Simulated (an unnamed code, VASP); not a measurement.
# MgO: VASP beside the unnamed code

```
CELL_PARAMETERS angstrom
3.37500 0.00000 0.00000
-1.68750 2.92284 0.00000
0.00000 0.00000 28.00000
ATOMIC_POSITIONS crystal
Mg 0.33333 0.66667 0.51020
O 0.66667 0.33333 0.48980
```

Alike in both runs: task single point; functional LDA; k mesh 9 × 9 × 1; occupations gaussian, width 0.02 eV; no spin polarisation.

```csv
,VASP,unnamed code
version,VASP 6.6.1,unnamed code
potentials or method,"VASP PAW LDA potentials, release 64 (Mg, O), cutoff 520 eV","scalar-relativistic, plane waves, PAW"
valence electrons in the cell,8,16
```

|  | VASP | unnamed code | unnamed code less VASP |
| --- | --- | --- | --- |
| gap on the k mesh at the Fermi level (eV) | 1.75 | 1.77 | +0.018 |
| least direct gap on the mesh (eV) | 1.75 | 1.77 | +0.018 |
| rms of the force components (eV/Å) | 1.784 | 1.761 | -0.0230 |

LDA's correlation is that of Perdew and Zunger in VASP and of Perdew and Wang (1992) in the unnamed code. Atom by atom the forces differ by 0.023 eV/Å (rms over components). VASP's potentials hold 8 valence electrons a cell and the unnamed code's 16, so a difference there can come from the potentials and not from the codes.

Cost of the runs:

|  | VASP | unnamed code |
| --- | --- | --- |
| wall time | not given | 0.7 s |
| run on | 1 core | 4 threads |
| processor | Intel Xeon 6975P-C (Granite Rapids) | Intel Xeon 6975P-C (Granite Rapids) |
| launch command | `mpirun -np 1 vasp_std > vasp.out` | `dft run input.yaml --threads 4 --pin off --max-ram 12288MiB --backend cpu --events-out ev --progress --plain --runs-dir out` |

Each run was timed once on a host shared with other jobs, which can slow it. A time includes anything else that the run computed. The unnamed code was a development build. These times show the scale of the cost.
